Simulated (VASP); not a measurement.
# Na2Te2H (I4mm) in VASP: notebook

Runs on Na2Te2H. Level: PBE. Tasks: single point.

All numbers are computed with VASP 6.6.1; they aren't measurements. Logs are shortened: lines on timing, memory, paths and dates and some standing lists are left out, and cuts for length are marked.

## (1) The cell of the first run

Symmetry: I4mm, No. 107, tetragonal system. Conventional cell: a = 5.583 Å, b = 5.583 Å, c = 8.103 Å, α = 90.00°, β = 90.00°, γ = 90.00°. Na (site symmetry 2mm) has 2 H at 2.86 Å and 8 Te at 3.27 to 3.64 Å and 6 Na at 3.95 to 4.05 Å within 4.1 Å. Within 3.7 Å of Te (site symmetry 4mm) lie 1 H at 2.71 Å and 8 Na at 3.40 to 3.50 Å and 1 Te at 3.65 Å. Te (site symmetry 4mm) has 1 H at 1.73 Å within 2.3 Å. Within 2.3 Å of H (site symmetry 4mm) lie 1 Te at 1.73 Å.

The cell was generated, and may not be a known phase.

## (2) Single point, PBE

Input file INCAR:

```
ALGO = Normal
EDIFF = 1E-6
ENCUT = 500
GGA = PE
GGA_COMPAT = F
ISIF = 2
ISMEAR = 0
LASPH = T
LCHARG = F
LREAL = F
LWAVE = F
NBANDS = 22
NELM = 120
PREC = Accurate
SIGMA = 0.1
```

Input file KPOINTS:

```
k-points
0
Gamma
  4 4 4
```

Input file POSCAR:

```
Na2Te2H
1.0
   -2.7915339039      2.7915339039      4.0513663454
    2.7915339039     -2.7915339039      4.0513663454
    2.7915339039      2.7915339039     -4.0513663454
Na Te H
2 2 1
Direct
    0.2835788335      0.7835788335      0.5000000000
    0.7835788335      0.2835788335      0.5000000000
    0.5439594370      0.5439594370      0.0000000000
    0.9948000327      0.9948000327      0.0000000000
    0.2088908333      0.2088908333      0.0000000000
```

Potentials or basis: VASP PAW PBE potentials, release 64 (Na_pv, Te, H).

Launch:

```console
$ cat potpaw_PBE.64/Na_pv/POTCAR potpaw_PBE.64/Te/POTCAR potpaw_PBE.64/H/POTCAR > POTCAR
$ mpirun -np 1 vasp_std > vasp.out
```

OUTCAR:

```text
EDIFF = 1E-6
   ENCUT = 500
   GGA = PE
   ISIF = 2
   ISMEAR = 0
   LASPH = T
   LREAL = F
   NELM = 120
   PREC = Accurate

 ion  position               nearest neighbor table
   1  0.284  0.784  0.500-
   2  0.784  0.284  0.500-
   3  0.544  0.544  0.000-   4 3.65
   4  0.995  0.995  0.000-   5 1.73   3 3.65
   5  0.209  0.209  0.000-   4 1.73

  LATTYP: Found a body centered tetragonal cell.
 ALAT       =     5.5830678078
 C/A-ratio  =     1.4513047252

  Lattice vectors:

 A1 = (  -2.7915339039,   2.7915339039,   4.0513663454)
 A2 = (   2.7915339039,  -2.7915339039,   4.0513663454)
 A3 = (   2.7915339039,   2.7915339039,  -4.0513663454)

Analysis of symmetry for initial positions (statically):
=====================================================================
 Subroutine PRICEL returns:
 Original cell was already a primitive cell.

 Routine SETGRP: Setting up the symmetry group for a
 body centered tetragonal supercell.

 Subroutine GETGRP returns: Found  8 space group operations
 (whereof  8 operations were pure point group operations)
 out of a pool of 16 trial point group operations.

The static configuration has the point symmetry C_4v.

Analysis of symmetry for dynamics (positions and initial velocities):
=====================================================================
 Subroutine PRICEL returns:
 Original cell was already a primitive cell.

 Routine SETGRP: Setting up the symmetry group for a
 body centered tetragonal supercell.

 Subroutine GETGRP returns: Found  8 space group operations
 (whereof  8 operations were pure point group operations)
 out of a pool of 16 trial point group operations.

The dynamic configuration has the point symmetry C_4v.

 Subroutine INISYM returns: Found  8 space group operations
 (whereof  8 operations are pure point group operations),
 and found     1 'primitive' translations

----------------------------------------------------------------------------------------

                                     Primitive cell

  volume of cell :     126.2837

  direct lattice vectors                    reciprocal lattice vectors
    -2.791533904  2.791533904  4.051366345     0.000000000  0.179112996  0.123415154
     2.791533904 -2.791533904  4.051366345     0.179112996  0.000000000  0.123415154
     2.791533904  2.791533904 -4.051366345     0.179112996  0.179112996  0.000000000

  length of vectors
     5.656756344  5.656756344  5.656756344     0.217514977  0.217514977  0.253304028

  position of ions in fractional coordinates (direct lattice)
     0.283578834  0.783578834  0.500000000
     0.783578834  0.283578834  0.500000000
     0.543959437  0.543959437  0.000000000
     0.994800033  0.994800033  0.000000000
     0.208890833  0.208890833  0.000000000

  ion indices of the primitive-cell ions
   primitive index   ion index
                 1           1
                 2           2
                 3           3
                 4           4
                 5           5

----------------------------------------------------------------------------------------

 KPOINTS: k-points

Automatic generation of k-mesh.
 Grid dimensions read from file:
 generate k-points for:    4    4    4

 Generating k-lattice:

  Cartesian coordinates                     Fractional coordinates (reciprocal lattice)
     0.000000000  0.044778249  0.030853788     0.250000000 -0.000000000  0.000000000
     0.044778249  0.000000000  0.030853788    -0.000000000  0.250000000  0.000000000
     0.044778249  0.044778249  0.000000000     0.000000000  0.000000000  0.250000000

  Length of vectors
     0.054378744  0.054378744  0.063326007

  Shift w.r.t. Gamma in fractional coordinates (k-lattice)
     0.000000000  0.000000000  0.000000000

 Subroutine IBZKPT returns following result:
 ===========================================

 Found     13 irreducible k-points:

 Following reciprocal coordinates:
            Coordinates               Weight
  0.000000  0.000000  0.000000      1.000000
  0.250000 -0.000000  0.000000      8.000000
  0.500000 -0.000000  0.000000      4.000000
  0.250000  0.250000  0.000000      8.000000
  0.500000  0.250000  0.000000     16.000000
 -0.250000  0.250000  0.000000      4.000000
  0.500000  0.500000  0.000000      2.000000
  0.250000  0.250000  0.250000      2.000000
 -0.250000  0.250000  0.250000      4.000000
  0.500000  0.500000  0.250000      4.000000
 -0.250000  0.500000  0.250000      8.000000
 -0.250000 -0.250000  0.250000      2.000000
  0.500000  0.500000  0.500000      1.000000
   k-points           NKPTS =     13   k-points in BZ     NKDIM =     13   number of bands    NBANDS=     22
   number of dos      NEDOS =    301   number of ions     NIONS =      5
   total plane-waves  NPLWV =  74088
   dimension x,y,z NGX =    42 NGY =   42 NGZ =   42
   dimension x,y,z NGXF=    84 NGYF=   84 NGZF=   84
   ions per type =               2   2   1
   NGX,Y,Z   is equivalent  to a cutoff of  12.34, 12.34, 12.34 a.u.
   NGXF,Y,Z  is equivalent  to a cutoff of  24.69, 24.69, 24.69 a.u.
 SYSTEM =  unknown system
   PREC   = accura    normal or accurate (medium, high low for compatibility)
   ISTART =      0    job   : 0-new  1-cont  2-samecut
   ICHARG =      2    charge: 1-file 2-atom 10-const
   ISPIN  =      1    spin polarized calculation?
   LNONCOLLINEAR =      F non collinear calculations
   LSORBIT =      F    spin-orbit coupling
   LASPH  =      T    aspherical Exc in radial PAW
   ENCUT  =  500.0 eV  36.75 Ry    6.06 a.u.  10.31 10.31 10.31*2*pi/ulx,y,z
   NELM   =    120;   NELMIN=  2; NELMDL= -5     # of ELM steps
   EDIFF  = 0.1E-05   stopping-criterion for ELM
   LREAL  =      F    real-space projection
   EDIFFG = 0.1E-04   stopping-criterion for IOM
   NSW    =      0    number of steps for IOM
   IBRION =     -1    ionic relax: 0-MD 1-quasi-New 2-CG
   NFREE  =      0    steps in history (QN), initial steepest desc. (CG)
   ISIF   =      2    stress and relaxation
   ISYM   =      2    0-nonsym 1-usesym 2-fastsym
   POTIM  = 0.5000    time-step for ionic-motion
   TEBEG  =    0.0;   TEEND  =   0.0 temperature during run
   PSTRESS=    0.0 pullay stress
   NELECT =      27.0000    total number of electrons
   NUPDOWN=      -1.0000    fix difference up-down
   EMIN   =  10.00;   EMAX   =-10.00  energy-range for DOS
   EFERMI =   0.00;   METHOD = LEGACY
   ISMEAR =     0;   SIGMA  =   0.10  broadening in eV -4-tet -1-fermi 0-gaus
   EFERMI_NEDOS =   21; number of points for ismear=-14 and -15
   IALGO  =     38    algorithm
   IMIX   =      4    mixing-type and parameters
     AMIX     =   0.40;   BMIX     =  1.00
     AMIX_MAG =   1.60;   BMIX_MAG =  1.00
  volume/ion in A,a.u.               =      25.26       170.44
  Fermi-wavevector in a.u.,A,eV,Ry     =   0.978919  1.849890 13.038237  0.958283
  Thomas-Fermi vector in A             =   2.109732
   LORBIT       =      0    0 simple, 1 ext, 2 COOP (PROOUT), +10 PAW based schemes
   GGA     = PE    functional components
   LHFCALC =     F    Hartree Fock is set to
   AEXX    =    0.0000 exact exchange contribution
   IVDW    =     0    specifies the selected vdW correction
   LEPSILON=     F    determine dielectric tensor
   LRPA    =     F    only Hartree local field effects (RPA)
 non-spin polarized calculation
 Gauss-broadening in eV      SIGMA  =   0.10
  energy-cutoff  :      500.00
  volume of cell :      126.28
 maximum number of plane-waves:      3226
 NGX is ok and might be reduce to    42

 number of electron      26.9999987 magnetization

 Free energy of the ion-electron system (eV)
  ---------------------------------------------------
  ext. energy  EPLUGINS =         0.00000000
  ---------------------------------------------------
  free energy    TOTEN  =       -14.14020707 eV

  energy without entropy =      -14.12009467  energy(sigma->0) =      -14.13015087

 E-fermi :   3.0278     XC(G=0):  -8.2823

 val. band max:        2.9137824875   @ k =  -0.2500   0.2500   0.0000
 cond. band min:       3.0278309152   @ k =   0.5000   0.2500   0.0000
 fundamental gap:      0.1140484277
 Fermi energy:         3.0278168570

 k-point     1 :       0.0000    0.0000    0.0000
  band No.  band energies     occupation
      1     -21.0530      2.00000
      2     -21.0530      2.00000
      3     -21.0348      2.00000
      4     -21.0348      2.00000
      5     -21.0321      2.00000
      6     -21.0266      2.00000
[... 14 lines left out ...]
     21       8.9127      0.00000
     22      13.1718      0.00000

 k-point     2 :       0.2500   -0.0000    0.0000
  band No.  band energies     occupation
      1     -21.0527      2.00000
      2     -21.0525      2.00000
      3     -21.0356      2.00000
      4     -21.0354      2.00000
      5     -21.0314      2.00000
      6     -21.0275      2.00000
[... 14 lines left out ...]
     21      10.5256      0.00000
     22      10.9493      0.00000

 k-point     3 :       0.5000   -0.0000    0.0000
  band No.  band energies     occupation
      1     -21.0524      2.00000
      2     -21.0520      2.00000
      3     -21.0365      2.00000
      4     -21.0360      2.00000
      5     -21.0296      2.00000
      6     -21.0296      2.00000
[... 14 lines left out ...]
     21       9.0119      0.00000
     22      10.8490      0.00000
[... 201 lines left out ...]
 k-point    12 :      -0.2500   -0.2500    0.2500
  band No.  band energies     occupation
      1     -21.0533      2.00000
      2     -21.0533      2.00000
      3     -21.0346      2.00000
      4     -21.0346      2.00000
      5     -21.0310      2.00000
      6     -21.0283      2.00000
[... 14 lines left out ...]
     21      10.4059      0.00000
     22      10.7577      0.00000

 k-point    13 :       0.5000    0.5000    0.5000
  band No.  band energies     occupation
      1     -21.0537      2.00000
      2     -21.0537      2.00000
      3     -21.0354      2.00000
      4     -21.0345      2.00000
      5     -21.0344      2.00000
      6     -21.0245      2.00000
[... 14 lines left out ...]
     21       9.9627      0.00000
     22      10.8066      0.00000

------------------------ aborting loop because EDIFF is reached ----------------------------------------

  FORCE on cell =-STRESS in cart. coord.  units (eV):
  Direction    XX          YY          ZZ          XY          YZ          ZX
  --------------------------------------------------------------------------------------
  -------------------------------------------------------------------------------------
  Total        0.0087517      0.0087517     -0.0126830      0.0000000     -0.0000000      0.0000000
  in kB        0.1110342      0.1110342     -0.1609109      0.0000000     -0.0000000      0.0000000
  external PRESSURE =       0.0203859 kB  Pullay stress =       0.0000000 kB

 VOLUME and BASIS-vectors are now :
 -----------------------------------------------------------------------------
  energy-cutoff  :      500.00
  volume of cell :      126.28
      direct lattice vectors                 reciprocal lattice vectors
    -2.791533904  2.791533904  4.051366345     0.000000000  0.179112996  0.123415154
     2.791533904 -2.791533904  4.051366345     0.179112996  0.000000000  0.123415154
     2.791533904  2.791533904 -4.051366345     0.179112996  0.179112996  0.000000000

 POSITION                                       TOTAL-FORCE (eV/Angst)
 -----------------------------------------------------------------------------------
      2.79153     -0.00000      2.29776         0.000000     -0.000000     -0.018239
     -0.00000      2.79153      2.29776        -0.000000      0.000000     -0.018239
      0.00000      0.00000      4.40756        -0.000000     -0.000000      0.012017
      0.00000      0.00000      8.06060        -0.000000     -0.000000     -0.030505
      0.00000      0.00000      1.69259         0.000000      0.000000      0.054967
 -----------------------------------------------------------------------------------
    total drift:                                0.000002      0.000002     -0.001093

  FREE ENERGIE OF THE ION-ELECTRON SYSTEM (eV)
  ---------------------------------------------------
  free  energy   TOTEN  =       -14.1402070659 eV

  energy  without entropy=      -14.1200946735  energy(sigma->0) =      -14.13015087
```

Wall time 66 s (1 thread of Intel Xeon 8481C, shared host); peak memory 0.25 GiB.

What came out:

```yaml
Free_energy: -14.1402 eV
Pressure: 0.0 GPa
Largest_force: 0.055 eV/Å
Band_gap_on_the_k_mesh: zero (an odd number of electrons rules out a gap without spin polarisation)
```

Forces in eV/Å, atoms in the order of the input:
```
Na   0.000  0.000 -0.018
Na   0.000  0.000 -0.018
Te   0.000  0.000  0.012
Te   0.000  0.000 -0.031
H    0.000  0.000  0.055
```

Caveat: spin-orbit coupling is left out, which moves the levels of the heavy elements; an odd number of electrons without spin polarisation forces a metal; a magnetic or distorted state may lie lower.

(Part 1 of 2 ends here.)

The gap in the log of VASP goes by the Fermi energy; the results here count the filled bands.